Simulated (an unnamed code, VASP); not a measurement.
**One calculation of AlB3P4, two programs**

```xyz
8
Lattice="4.7404 0.0000 0.0000 0.0000 4.9707 0.0000 0.0000 0.0000 4.5430" Properties=species:S:1:pos:R:3 pbc="T T T"
Al    0.0000    0.0000    2.2715
B     0.0000    0.7699    0.0000
B     0.0000    4.2008    0.0000
B     2.3702    0.0000    2.2715
P     2.3702    2.4854    2.2715
P     0.0000    2.4854    0.0000
P     2.3702    1.1240    0.0000
P     2.3702    3.8468    0.0000
```

Alike in both runs: functional PBE; k mesh 4 × 3 × 3; occupations gaussian, width 0.2 eV; no spin polarisation.

The unnamed code relaxed the structure, and its values are those at the end. VASP's run is a single point on that final structure, the one shown.

```csv
,VASP,unnamed code
version,VASP 6.6.1,unnamed code
potentials or method,"VASP PAW PBE potentials, release 64 (Al, B, P)","scalar-relativistic, plane waves, PAW"
plane-wave cutoff (eV),500,420
valence electrons in the cell,32,32
```

The unnamed code gave:

| Property | Result |
| --- | --- |
| gap on the k mesh at the Fermi level (eV) | none |
| pressure (GPa) | 0.0 |
| rms of the force components (eV/Å) | 0.022 |

Q: Which values does VASP return?

A: gap on the k mesh at the Fermi level (eV): none; pressure (GPa): -0.1; rms of the force components (eV/Å): 0.026.

A gap of «none» marks a metal or a gap that the smearing closes.

The k mesh is coarse, so the values compare programs but aren't converged.

How long it took:

- unnamed code: 30 s of wall time on 1 thread of an Arm Neoverse V2, started by `dft run input.yaml --threads 1 --pin off --max-ram 2560MiB --backend cpu --events-out ev --progress --plain --runs-dir out`.

Each run was timed once on a shared host, so it is rough. The unnamed code's time covers its whole relaxation, of 10 steps. The unnamed code was a development build.
